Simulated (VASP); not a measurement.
# CdHg2Te3 (C2) in VASP: notebook

The runs below take CdHg2Te3 through single point, with PBE.

Everything below comes from runs of VASP 6.6.1. Logs are shortened: lines on timing, memory, paths and dates and some standing lists are left out, and cuts for length are marked.

### Step 1. The cell of the first run

Symmetry: C2, No. 5, monoclinic system. The conventional cell has a = 7.876 Å, b = 4.547 Å, c = 10.150 Å, α = 90.00°, β = 90.00°, γ = 90.00°. Cd (site symmetry 2) has 6 Te at 2.65 to 3.59 Å within 3.6 Å. Within 3.6 Å of Hg (site symmetry 1) lie 6 Te at 2.65 to 3.59 Å. Within 3.6 Å of Te (site symmetry 1) lie 3 Hg at 2.65 to 3.59 Å and 3 Cd at 2.65 to 3.59 Å. Within 3.6 Å of Te (site symmetry 2) lie 6 Hg at 2.65 to 3.59 Å.

### Step 2. Single point, PBE

The input, INCAR:

```
PREC = Accurate ; ENCUT = 520
EDIFF = 1E-6 ; ISMEAR = 0
SIGMA = 0.1 ; LREAL = False
LASPH = True ; NELM = 60
ALGO = Normal ; ISIF = 2
LWAVE = False ; LCHARG = True
GGA = PE ; LELF = True
LVHAR = True ; NBANDS = 36
```

The input, KPOINTS:

```
regular mesh
0
Gamma
  6 6 2
```

The input, POSCAR:

```
CdHg2Te3
1.0
    3.9381619700     -2.2736988700      0.0000000000
    3.9381619700      2.2736988700      0.0000000000
    0.0000000000      0.0000000000     10.1501364500
Cd Hg Te
1 2 3
Direct
    0.3116808500      0.6883191500      0.5000000000
    0.6883191500      0.0000000000      0.8333333300
    0.0000000000      0.3116808500      0.1666666700
    0.5137171700      0.0000000000      0.3333333300
    0.4862828300      0.5137171700      0.0000000000
    0.0000000000      0.4862828300      0.6666666700
```

Potentials or basis: VASP PAW PBE potentials, release 64 (Cd, Hg, Te).

The run is started by

```bash
> cat potpaw_PBE.64/Cd/POTCAR potpaw_PBE.64/Hg/POTCAR potpaw_PBE.64/Te/POTCAR > POTCAR
> mpirun -np 1 vasp_std > vasp.out
```

OUTCAR:

```text
PREC = Accurate
   ENCUT = 520
   EDIFF = 1E-6
   ISMEAR = 0
   LREAL = False
   LASPH = True
   NELM = 60
   ISIF = 2
   GGA = PE

 ion  position               nearest neighbor table
   1  0.312  0.688  0.500-   4 2.65   6 2.65   6 3.26   4 3.26   6 3.59   4 3.59
   2  0.688  0.000  0.833-   6 2.65   5 2.65   6 3.26   5 3.26   6 3.59   5 3.59
   3  0.000  0.312  0.167-   4 2.65   5 2.65   4 3.26   5 3.26   4 3.59   5 3.59
   4  0.514  0.000  0.333-   3 2.65   1 2.65   3 3.26   1 3.26   3 3.59   1 3.59
   5  0.486  0.514  0.000-   3 2.65   2 2.65   3 3.26   2 3.26   3 3.59   2 3.59
   6  0.000  0.486  0.667-   2 2.65   1 2.65   2 3.26   1 3.26   2 3.59   1 3.59

  LATTYP: Found a hexagonal cell.
 ALAT       =     4.5473977452
 C/A-ratio  =     2.2320757978

  Lattice vectors:

 A1 = (  -3.9381619700,  -2.2736988700,   0.0000000000)
 A2 = (   3.9381619700,  -2.2736988700,   0.0000000000)
 A3 = (   0.0000000000,   0.0000000000,  10.1501364500)

Analysis of symmetry for initial positions (statically):
=====================================================================
 Subroutine PRICEL returns:
 Original cell was already a primitive cell.

 Routine SETGRP: Setting up the symmetry group for a
 hexagonal supercell.

 Subroutine GETGRP returns: Found  2 space group operations
 (whereof  2 operations were pure point group operations)
 out of a pool of 24 trial point group operations.

The static configuration has the point symmetry C_2 .

Analysis of symmetry for dynamics (positions and initial velocities):
=====================================================================
 Subroutine PRICEL returns:
 Original cell was already a primitive cell.

 Routine SETGRP: Setting up the symmetry group for a
 hexagonal supercell.

 Subroutine GETGRP returns: Found  2 space group operations
 (whereof  2 operations were pure point group operations)
 out of a pool of 24 trial point group operations.

The dynamic configuration has the point symmetry C_2 .

 Subroutine INISYM returns: Found  2 space group operations
 (whereof  2 operations are pure point group operations),
 and found     1 'primitive' translations

----------------------------------------------------------------------------------------

                                     Primitive cell

  volume of cell :     181.7726

  direct lattice vectors                    reciprocal lattice vectors
[... 93 lines left out ...]
   ENCUT  =  520.0 eV  38.22 Ry    6.18 a.u.   8.46  8.46 18.87*2*pi/ulx,y,z
   NELM   =     60;   NELMIN=  2; NELMDL= -5     # of ELM steps
   EDIFF  = 0.1E-05   stopping-criterion for ELM
   LREAL  =      F    real-space projection
   EDIFFG = 0.1E-04   stopping-criterion for IOM
   NSW    =      0    number of steps for IOM
   IBRION =     -1    ionic relax: 0-MD 1-quasi-New 2-CG
   NFREE  =      0    steps in history (QN), initial steepest desc. (CG)
   ISIF   =      2    stress and relaxation
   ISYM   =      2    0-nonsym 1-usesym 2-fastsym
   POTIM  = 0.5000    time-step for ionic-motion
   TEBEG  =    0.0;   TEEND  =   0.0 temperature during run
   PSTRESS=    0.0 pullay stress
   NELECT =      54.0000    total number of electrons
   NUPDOWN=      -1.0000    fix difference up-down
   EMIN   =  10.00;   EMAX   =-10.00  energy-range for DOS
   EFERMI =   0.00;   METHOD = LEGACY
   ISMEAR =     0;   SIGMA  =   0.10  broadening in eV -4-tet -1-fermi 0-gaus
   EFERMI_NEDOS =   21; number of points for ismear=-14 and -15
   IALGO  =     38    algorithm
   IMIX   =      4    mixing-type and parameters
     AMIX     =   0.40;   BMIX     =  1.00
     AMIX_MAG =   1.60;   BMIX_MAG =  1.00
  volume/ion in A,a.u.               =      30.30       204.44
  Fermi-wavevector in a.u.,A,eV,Ry     =   1.092354  2.064249 16.234970  1.193237
  Thomas-Fermi vector in A             =   2.228618
   LORBIT       =      0    0 simple, 1 ext, 2 COOP (PROOUT), +10 PAW based schemes
   GGA     = PE    functional components
   LHFCALC =     F    Hartree Fock is set to
   AEXX    =    0.0000 exact exchange contribution
   IVDW    =     0    specifies the selected vdW correction
   LEPSILON=     F    determine dielectric tensor
   LRPA    =     F    only Hartree local field effects (RPA)
 non-spin polarized calculation
 Gauss-broadening in eV      SIGMA  =   0.10
  energy-cutoff  :      520.00
  volume of cell :      181.77
 maximum number of plane-waves:      4951
 NGX is ok and might be reduce to    36

 number of electron      53.9999999 magnetization

 Free energy of the ion-electron system (eV)
  ---------------------------------------------------
  ext. energy  EPLUGINS =         0.00000000
  ---------------------------------------------------
  free energy    TOTEN  =       -11.21472324 eV

  energy without entropy =      -11.21472319  energy(sigma->0) =      -11.21472322

 E-fermi :   4.1965     XC(G=0):  -9.4035

 val. band max:        3.8748587405   @ k =   0.0000   0.0000   0.5000
 cond. band min:       4.5283957531   @ k =   0.5000   0.0000   0.0000
 fundamental gap:      0.6535370126
 Fermi energy:         4.1965480396

 k-point     1 :       0.0000    0.0000    0.0000
  band No.  band energies     occupation
      1      -8.3817      2.00000
      2      -7.4262      2.00000
      3      -7.3989      2.00000
      4      -4.9149      2.00000
      5      -4.8032      2.00000
      6      -4.7863      2.00000
[... 925 lines left out ...]
     35       9.5383      0.00000
     36      10.1703      0.00000

 [... further k-points ...]
[... 5 lines left out ...]
  --------------------------------------------------------------------------------------
  -------------------------------------------------------------------------------------
  Total        5.4961025      5.0485238      6.6346547      0.0000000      0.0000000     -1.0611798
  in kB       48.4436671     44.4986253     58.4790773      0.0000000      0.0000000     -9.3534356
  external PRESSURE =      50.4737899 kB  Pullay stress =       0.0000000 kB

 VOLUME and BASIS-vectors are now :
 -----------------------------------------------------------------------------
  energy-cutoff  :      520.00
  volume of cell :      181.77
      direct lattice vectors                 reciprocal lattice vectors
     3.938161970 -2.273698870  0.000000000     0.126962782 -0.219905990  0.000000000
     3.938161970  2.273698870  0.000000000     0.126962782  0.219905990  0.000000000
     0.000000000  0.000000000 10.150136450     0.000000000  0.000000000  0.098520843

 POSITION                                       TOTAL-FORCE (eV/Angst)
 -----------------------------------------------------------------------------------
      3.93816      0.85636      5.07507         0.000000     -0.361909      0.000000
      2.71071     -1.56503      8.45845        -0.106449      0.038159      0.047017
      1.22745      0.70867      1.69169         0.106449      0.038159     -0.047017
      2.02310     -1.16804      3.38338         0.781916     -0.242667      0.099273
      3.93816      0.06238      0.00000         0.000000      0.770925      0.000000
      1.91506      1.10566      6.76676        -0.781916     -0.242667     -0.099273
 -----------------------------------------------------------------------------------
    total drift:                                0.000000     -0.000411      0.000000

  FREE ENERGIE OF THE ION-ELECTRON SYSTEM (eV)
  ---------------------------------------------------
  free  energy   TOTEN  =       -11.2147232417 eV

  energy  without entropy=      -11.2147231907  energy(sigma->0) =      -11.21472322
```

OSZICAR:

```text
N       E                     dE             d eps       ncg     rms          rms(c)
DAV:   1     0.356827909654E+03    0.35683E+03   -0.24038E+04  1872   0.132E+03
DAV:   2     0.864838535594E+01   -0.34818E+03   -0.33616E+03  2008   0.313E+02
DAV:   3    -0.116885871357E+02   -0.20337E+02   -0.20114E+02  2192   0.733E+01
DAV:   4    -0.119985497686E+02   -0.30996E+00   -0.30950E+00  2240   0.768E+00
DAV:   5    -0.120020395135E+02   -0.34897E-02   -0.34896E-02  2076   0.905E-01    0.129E+01
DAV:   6    -0.112477190084E+02    0.75432E+00   -0.17958E+00  2020   0.115E+01    0.101E+01
DAV:   7    -0.112224346237E+02    0.25284E-01   -0.72284E-01  2032   0.365E+00    0.291E+00
DAV:   8    -0.112148087697E+02    0.76259E-02   -0.85561E-02  1996   0.234E+00    0.126E+00
DAV:   9    -0.112150944288E+02   -0.28566E-03   -0.10529E-02  2048   0.780E-01    0.281E-01
DAV:  10    -0.112147139334E+02    0.38050E-03   -0.19449E-03  1988   0.387E-01    0.850E-02
DAV:  11    -0.112147253790E+02   -0.11446E-04   -0.37006E-04  2060   0.110E-01    0.573E-02
DAV:  12    -0.112147202555E+02    0.51235E-05   -0.61741E-05  2008   0.614E-02    0.185E-02
DAV:  13    -0.112147238694E+02   -0.36138E-05   -0.13072E-05  1988   0.203E-02    0.331E-02
DAV:  14    -0.112147232417E+02    0.62765E-06   -0.22373E-06  1536   0.992E-03
   1 F= -.11214723E+02 E0= -.11214723E+02  d E =-.509649E-07
```

It took 2.8 min on 1 thread of Intel Xeon 8481C, shared host; peak memory 0.41 GiB.

What came out:

| Quantity | Value |
| --- | --- |
| Free energy | -11.2147 eV |
| Pressure | 5.0 GPa |
| Largest force | 0.825 eV/Å |
| Band gap on the k mesh | 0.65 eV (least direct gap 0.95 eV) |

Forces in eV/Å, atoms in the order of the input:
```
Cd   0.000 -0.362  0.000
Hg  -0.106  0.038  0.047
Hg   0.106  0.038 -0.047
Te   0.782 -0.243  0.099
Te   0.000  0.771  0.000
Te  -0.782 -0.243 -0.099
```

Stress tensor (GPa, compression positive):
```
 4.84  0.00 -0.94
 0.00  4.45  0.00
-0.94  0.00  5.85
```

Levels at points of the mesh, in eV from the valence-band top:
```csv
k point,band 25,band 26,band 27,band 28,band 29,band 30
"(0.00, 0.00, 0.00)",-0.32,-0.30,-0.15,0.80,2.25,2.29
"(0.50, 0.00, 0.00)",-1.53,-1.26,-0.92,0.65,1.71,1.95
"(0.50, 0.50, 0.00)",-1.41,-1.18,-0.99,0.92,1.62,1.97
"(0.00, 0.00, 0.50)",-0.40,-0.36,0.00,1.74,1.82,1.98
"(0.50, 0.00, 0.50)",-2.01,-1.14,-0.80,1.18,1.68,2.21
"(0.50, 0.50, 0.50)",-2.06,-1.20,-0.88,1.12,1.73,2.27
```

Caveat: the cell stands under pressure; spin-orbit coupling is left out, which moves the levels of the heavy elements. A k mesh can miss the band edges.

[end of part 1 of 2]
